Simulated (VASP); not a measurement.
# CdPtC6N6 (Fm-3m) in VASP: single point with LDA

Aim: the single point of CdPtC6N6 with LDA.

Everything below comes from runs of VASP 6.6.1. Logs are shortened: lines on timing, memory, paths and dates and some standing lists are left out, and cuts for length are marked.

## (1) The cell of the first run

The structure is cubic, space group Fm-3m (No. 225). The conventional cell has a = 10.829 Å, b = 10.829 Å, c = 10.829 Å, α = 90.00°, β = 90.00°, γ = 90.00°. Within 3.0 Å of Cd (site symmetry m-3m) lie 6 N at 2.27 Å. Within 2.6 Å of Pt (site symmetry m-3m) lie 6 C at 1.99 Å. Within 1.5 Å of C (site symmetry 4mm) lie 1 N at 1.15 Å. N (site symmetry 4mm) has 1 C at 1.15 Å within 1.5 Å.

## (2) Single point, LDA

Contents of INCAR:

```
SYSTEM = CdPtC6N6
PREC = Accurate
ENCUT = 600
EDIFF = 1E-6
ISMEAR = 0
SIGMA = 0.0783
LREAL = .FALSE.
LASPH = .TRUE.
NELM = 120
ALGO = Normal
ISIF = 2
LWAVE = .FALSE.
LCHARG = .FALSE.
NBANDS = 59
GGA_COMPAT = .FALSE.
```

Contents of KPOINTS:

```
regular mesh
0
G
  4 4 4
  0 0 0
```

Contents of POSCAR:

```
CdPtC6N6
1.0
    0.0000000000      5.4147129858      5.4147129858
    5.4147129858      0.0000000000      5.4147129858
    5.4147129858      5.4147129858      0.0000000000
Cd Pt C N
1 1 6 6
Direct
    0.5000000000      0.5000000000      0.5000000000
    0.0000000000      0.0000000000      0.0000000000
    0.1835684345      0.1835684345      0.8164315655
    0.8164315655      0.8164315655      0.1835684345
    0.8164315655      0.1835684345      0.1835684345
    0.1835684345      0.8164315655      0.8164315655
    0.1835684345      0.8164315655      0.1835684345
    0.8164315655      0.1835684345      0.8164315655
    0.2899394566      0.2899394566      0.7100605434
    0.7100605434      0.7100605434      0.2899394566
    0.7100605434      0.2899394566      0.2899394566
    0.2899394566      0.7100605434      0.7100605434
    0.2899394566      0.7100605434      0.2899394566
    0.7100605434      0.2899394566      0.7100605434
```

Potentials or basis: VASP PAW LDA potentials, release 64 (Cd_sv_GW, Pt_sv_GW, C, N).

Launch:

```bash
$ cat potpaw_LDA.64/Cd_sv_GW/POTCAR potpaw_LDA.64/Pt_sv_GW/POTCAR potpaw_LDA.64/C/POTCAR potpaw_LDA.64/N/POTCAR > POTCAR
$ mpirun -np 1 vasp_std > vasp.out
```

OUTCAR:

```text
SYSTEM = CdPtC6N6
   PREC = Accurate
   ENCUT = 600
   EDIFF = 1E-6
   ISMEAR = 0
   LREAL = .FALSE.
   LASPH = .TRUE.
   NELM = 120
   ISIF = 2

 ion  position               nearest neighbor table
   1  0.500  0.500  0.500-
   2  0.000  0.000  0.000-   3 1.99   4 1.99   5 1.99   6 1.99   7 1.99   8 1.99
   3  0.184  0.184  0.816-   9 1.15   2 1.99
   4  0.816  0.816  0.184-  10 1.15   2 1.99
   5  0.816  0.184  0.184-  11 1.15   2 1.99
   6  0.184  0.816  0.816-  12 1.15   2 1.99
   7  0.184  0.816  0.184-  13 1.15   2 1.99
   8  0.816  0.184  0.816-  14 1.15   2 1.99
   9  0.290  0.290  0.710-   3 1.15
  10  0.710  0.710  0.290-   4 1.15
  11  0.710  0.290  0.290-   5 1.15
  12  0.290  0.710  0.710-   6 1.15
  13  0.290  0.710  0.290-   7 1.15
  14  0.710  0.290  0.710-   8 1.15

  LATTYP: Found a face centered cubic cell.
 ALAT       =    10.8294259716

  Lattice vectors:

 A1 = (   0.0000000000,   5.4147129858,   5.4147129858)
 A2 = (   5.4147129858,   0.0000000000,   5.4147129858)
 A3 = (   5.4147129858,   5.4147129858,   0.0000000000)

Analysis of symmetry for initial positions (statically):
=====================================================================
 Subroutine PRICEL returns:
 Original cell was already a primitive cell.

 Routine SETGRP: Setting up the symmetry group for a
 face centered cubic supercell.

 Subroutine GETGRP returns: Found 48 space group operations
 (whereof 48 operations were pure point group operations)
 out of a pool of 48 trial point group operations.

The static configuration has the point symmetry O_h .

Analysis of symmetry for dynamics (positions and initial velocities):
=====================================================================
 Subroutine PRICEL returns:
 Original cell was already a primitive cell.

 Routine SETGRP: Setting up the symmetry group for a
 face centered cubic supercell.

 Subroutine GETGRP returns: Found 48 space group operations
 (whereof 48 operations were pure point group operations)
 out of a pool of 48 trial point group operations.

The dynamic configuration has the point symmetry O_h .

 Subroutine INISYM returns: Found 48 space group operations
 (whereof 48 operations are pure point group operations),
 and found     1 'primitive' translations

----------------------------------------------------------------------------------------

                                     Primitive cell

  volume of cell :     317.5092

  direct lattice vectors                    reciprocal lattice vectors
     0.000000000  5.414712986  5.414712986    -0.092340998  0.092340998  0.092340998
     5.414712986  0.000000000  5.414712986     0.092340998 -0.092340998  0.092340998
     5.414712986  5.414712986  0.000000000     0.092340998  0.092340998 -0.092340998

  length of vectors
     7.657560541  7.657560541  7.657560541     0.159939300  0.159939300  0.159939300

  position of ions in fractional coordinates (direct lattice)
     0.500000000  0.500000000  0.500000000
     0.000000000  0.000000000  0.000000000
     0.183568435  0.183568435  0.816431565
     0.816431565  0.816431565  0.183568435
     0.816431565  0.183568435  0.183568435
     0.183568435  0.816431565  0.816431565
     0.183568435  0.816431565  0.183568435
     0.816431565  0.183568435  0.816431565
     0.289939457  0.289939457  0.710060543
     0.710060543  0.710060543  0.289939457
     0.710060543  0.289939457  0.289939457
     0.289939457  0.710060543  0.710060543
     0.289939457  0.710060543  0.289939457
     0.710060543  0.289939457  0.710060543

  ion indices of the primitive-cell ions
   primitive index   ion index
                 1           1
                 2           2
                 3           3
                 4           4
                 5           5
                 6           6
                 7           7
                 8           8
                 9           9
                10          10
                11          11
                12          12
                13          13
                14          14

----------------------------------------------------------------------------------------

 KPOINTS: regular mesh

Automatic generation of k-mesh.
 Grid dimensions read from file:
 generate k-points for:    4    4    4

 Generating k-lattice:

  Cartesian coordinates                     Fractional coordinates (reciprocal lattice)
    -0.023085249  0.023085249  0.023085249     0.250000000  0.000000000  0.000000000
     0.023085249 -0.023085249  0.023085249     0.000000000  0.250000000  0.000000000
     0.023085249  0.023085249 -0.023085249     0.000000000  0.000000000  0.250000000

  Length of vectors
     0.039984825  0.039984825  0.039984825

  Shift w.r.t. Gamma in fractional coordinates (k-lattice)
     0.000000000  0.000000000  0.000000000

 Subroutine IBZKPT returns following result:
 ===========================================

 Found      8 irreducible k-points:

 Following reciprocal coordinates:
            Coordinates               Weight
  0.000000  0.000000  0.000000      1.000000
  0.250000  0.000000  0.000000      8.000000
  0.500000  0.000000  0.000000      4.000000
  0.250000  0.250000  0.000000      6.000000
  0.500000  0.250000  0.000000     24.000000
 -0.250000  0.250000  0.000000     12.000000
  0.500000  0.500000  0.000000      3.000000
 -0.250000  0.500000  0.250000      6.000000
   k-points           NKPTS =      8   k-points in BZ     NKDIM =      8   number of bands    NBANDS=     59
   number of dos      NEDOS =    301   number of ions     NIONS =     14
   total plane-waves  NPLWV = 262144
   dimension x,y,z NGX =    64 NGY =   64 NGZ =   64
   dimension x,y,z NGXF=   128 NGYF=  128 NGZF=  128
   ions per type =               1   1   6   6
   NGX,Y,Z   is equivalent  to a cutoff of  13.89, 13.89, 13.89 a.u.
   NGXF,Y,Z  is equivalent  to a cutoff of  27.79, 27.79, 27.79 a.u.
 SYSTEM =  CdPtC6N6
   PREC   = accura    normal or accurate (medium, high low for compatibility)
   ISTART =      0    job   : 0-new  1-cont  2-samecut
   ICHARG =      2    charge: 1-file 2-atom 10-const
   ISPIN  =      1    spin polarized calculation?
   LNONCOLLINEAR =      F non collinear calculations
   LSORBIT =      F    spin-orbit coupling
   LASPH  =      T    aspherical Exc in radial PAW
   ENCUT  =  600.0 eV  44.10 Ry    6.64 a.u.  15.29 15.29 15.29*2*pi/ulx,y,z
   NELM   =    120;   NELMIN=  2; NELMDL= -5     # of ELM steps
   EDIFF  = 0.1E-05   stopping-criterion for ELM
   LREAL  =      F    real-space projection
   EDIFFG = 0.1E-04   stopping-criterion for IOM
   NSW    =      0    number of steps for IOM
   IBRION =     -1    ionic relax: 0-MD 1-quasi-New 2-CG
   NFREE  =      0    steps in history (QN), initial steepest desc. (CG)
   ISIF   =      2    stress and relaxation
   ISYM   =      2    0-nonsym 1-usesym 2-fastsym
   POTIM  = 0.5000    time-step for ionic-motion
   TEBEG  =    0.0;   TEEND  =   0.0 temperature during run
   PSTRESS=    0.0 pullay stress
   NELECT =      92.0000    total number of electrons
   NUPDOWN=      -1.0000    fix difference up-down
   EMIN   =  10.00;   EMAX   =-10.00  energy-range for DOS
   EFERMI =   0.00;   METHOD = LEGACY
   ISMEAR =     0;   SIGMA  =   0.08  broadening in eV -4-tet -1-fermi 0-gaus
   EFERMI_NEDOS =   21; number of points for ismear=-14 and -15
   IALGO  =     38    algorithm
   IMIX   =      4    mixing-type and parameters
     AMIX     =   0.40;   BMIX     =  1.00
     AMIX_MAG =   1.60;   BMIX_MAG =  1.00
  volume/ion in A,a.u.               =      22.68       153.05
  Fermi-wavevector in a.u.,A,eV,Ry     =   1.083308  2.047156 15.967205  1.173556
  Thomas-Fermi vector in A             =   2.219371
   LORBIT       =      0    0 simple, 1 ext, 2 COOP (PROOUT), +10 PAW based schemes
   GGA     = CA    functional components
   LHFCALC =     F    Hartree Fock is set to
   AEXX    =    0.0000 exact exchange contribution
   IVDW    =     0    specifies the selected vdW correction
   LEPSILON=     F    determine dielectric tensor
   LRPA    =     F    only Hartree local field effects (RPA)
 non-spin polarized calculation
 Gauss-broadening in eV      SIGMA  =   0.08
  energy-cutoff  :      600.00
  volume of cell :      317.51
 maximum number of plane-waves:     10657
 NGX is ok and might be reduce to    64
   NGX = 31   NGY = 31   NGZ = 31

 number of electron      92.0000010 magnetization

 Free energy of the ion-electron system (eV)
  ---------------------------------------------------
  ext. energy  EPLUGINS =         0.00000000
  ---------------------------------------------------
  free energy    TOTEN  =      -117.08583520 eV

  energy without entropy =     -117.08583520  energy(sigma->0) =     -117.08583520

 E-fermi :  -3.2448     XC(G=0):  -6.9764

 val. band max:       -3.7551206918   @ k =   0.5000   0.0000   0.0000
 cond. band min:       1.5377885647   @ k =   0.5000   0.5000   0.0000
 fundamental gap:      5.2929092565
 Fermi energy:        -3.2447551499

 k-point     1 :       0.0000    0.0000    0.0000
  band No.  band energies     occupation
      1    -102.5906      2.00000
      2    -101.4923      2.00000
      3     -62.9097      2.00000
      4     -62.9097      2.00000
      5     -62.9097      2.00000
      6     -56.9511      2.00000
[... 50 lines left out ...]
     57       3.3077      0.00000
     58       3.3078      0.00000

 k-point     2 :       0.2500    0.0000    0.0000
  band No.  band energies     occupation
      1    -102.5905      2.00000
      2    -101.4923      2.00000
      3     -62.9097      2.00000
      4     -62.9097      2.00000
      5     -62.9096      2.00000
      6     -56.9511      2.00000
[... 50 lines left out ...]
     57       3.4306      0.00000
     58       3.4536      0.00000

 k-point     3 :       0.5000    0.0000    0.0000
  band No.  band energies     occupation
      1    -102.5904      2.00000
      2    -101.4923      2.00000
      3     -62.9096      2.00000
      4     -62.9096      2.00000
      5     -62.9096      2.00000
      6     -56.9510      2.00000
[... 50 lines left out ...]
     57       3.6470      0.00000
     58       4.1122      0.00000

 k-point     4 :       0.2500    0.2500    0.0000
  band No.  band energies     occupation
      1    -102.5904      2.00000
      2    -101.4923      2.00000
      3     -62.9096      2.00000
      4     -62.9096      2.00000
      5     -62.9096      2.00000
      6     -56.9510      2.00000
[... 50 lines left out ...]
     57       3.3988      0.00000
     58       3.5319      0.00000

 k-point     5 :       0.5000    0.2500    0.0000
  band No.  band energies     occupation
      1    -102.5905      2.00000
      2    -101.4923      2.00000
      3     -62.9097      2.00000
      4     -62.9096      2.00000
      5     -62.9096      2.00000
      6     -56.9511      2.00000
[... 50 lines left out ...]
     57       3.5214      0.00000
     58       4.0599      0.00000

 k-point     6 :      -0.2500    0.2500    0.0000
  band No.  band energies     occupation
      1    -102.5905      2.00000
      2    -101.4923      2.00000
      3     -62.9096      2.00000
      4     -62.9096      2.00000
      5     -62.9096      2.00000
      6     -56.9510      2.00000
[... 50 lines left out ...]
     57       3.4567      0.00000
     58       3.9130      0.00000

 k-point     7 :       0.5000    0.5000    0.0000
  band No.  band energies     occupation
      1    -102.5904      2.00000
      2    -101.4923      2.00000
      3     -62.9096      2.00000
      4     -62.9096      2.00000
      5     -62.9096      2.00000
      6     -56.9510      2.00000
[... 50 lines left out ...]
     57       3.4706      0.00000
     58       4.0060      0.00000

 k-point     8 :      -0.2500    0.5000    0.2500
  band No.  band energies     occupation
      1    -102.5905      2.00000
      2    -101.4923      2.00000
      3     -62.9097      2.00000
      4     -62.9097      2.00000
      5     -62.9097      2.00000
      6     -56.9511      2.00000
[... 50 lines left out ...]
     57       3.4703      0.00000
     58       4.0061      0.00000
 [bands above 58 left out]

------------------------ aborting loop because EDIFF is reached ----------------------------------------

  FORCE on cell =-STRESS in cart. coord.  units (eV):
  Direction    XX          YY          ZZ          XY          YZ          ZX
  --------------------------------------------------------------------------------------
  -------------------------------------------------------------------------------------
  Total        0.6372790      0.6372790      0.6372790     -0.0000000      0.0000000      0.0000000
  in kB        3.2157619      3.2157619      3.2157619     -0.0000000      0.0000000      0.0000000
  external PRESSURE =       3.2157619 kB  Pullay stress =       0.0000000 kB

 VOLUME and BASIS-vectors are now :
 -----------------------------------------------------------------------------
  energy-cutoff  :      600.00
  volume of cell :      317.51
      direct lattice vectors                 reciprocal lattice vectors
     0.000000000  5.414712986  5.414712986    -0.092340998  0.092340998  0.092340998
     5.414712986  0.000000000  5.414712986     0.092340998 -0.092340998  0.092340998
     5.414712986  5.414712986  0.000000000     0.092340998  0.092340998 -0.092340998

 POSITION                                       TOTAL-FORCE (eV/Angst)
 -----------------------------------------------------------------------------------
      5.41471      5.41471      5.41471         0.000000     -0.000000     -0.000000
      0.00000      0.00000      0.00000         0.000000     -0.000000      0.000000
      5.41471      5.41471      1.98794         0.000000      0.000000     -0.366573
      5.41471      5.41471      8.84149         0.000000      0.000000      0.366573
      1.98794      5.41471      5.41471        -0.366573      0.000000      0.000000
      8.84149      5.41471      5.41471         0.366573      0.000000      0.000000
      5.41471      1.98794      5.41471         0.000000     -0.366573      0.000000
      5.41471      8.84149      5.41471         0.000000      0.366573      0.000000
      5.41471      5.41471      3.13988         0.000000      0.000000      0.393700
      5.41471      5.41471      7.68955         0.000000      0.000000     -0.393700
      3.13988      5.41471      5.41471         0.393700      0.000000      0.000000
      7.68955      5.41471      5.41471        -0.393700      0.000000      0.000000
      5.41471      3.13988      5.41471         0.000000      0.393700      0.000000
      5.41471      7.68955      5.41471         0.000000     -0.393700      0.000000
 -----------------------------------------------------------------------------------
    total drift:                               -0.000000     -0.000000     -0.000000

  FREE ENERGIE OF THE ION-ELECTRON SYSTEM (eV)
  ---------------------------------------------------
  free  energy   TOTEN  =      -117.0858352021 eV

  energy  without entropy=     -117.0858352021  energy(sigma->0) =     -117.08583520
```

It took 6 min on 1 thread of Intel Xeon Platinum 8259CL at 2.50GHz (Skylake/Cascade Lake), shared host; peak memory 0.55 GiB.

Results:

```yaml
Free_energy: -117.0858 eV
Pressure: 0.3 GPa
Largest_force: 0.394 eV/Å
Band_gap_on_the_k_mesh: 5.29 eV (least direct gap 5.48 eV)
```

Forces in eV/Å, atoms in the order of the input:
```
Cd   0.000  0.000  0.000
Pt   0.000  0.000  0.000
C    0.000  0.000 -0.367
C    0.000  0.000  0.367
C   -0.367  0.000  0.000
C    0.367  0.000  0.000
C    0.000 -0.367  0.000
C    0.000  0.367  0.000
N    0.000  0.000  0.394
N    0.000  0.000 -0.394
N    0.394  0.000  0.000
N   -0.394  0.000  0.000
N    0.000  0.394  0.000
N    0.000 -0.394  0.000
```

Caveat: spin-orbit coupling is left out, which moves the levels of the heavy elements. A k mesh can miss the band edges.
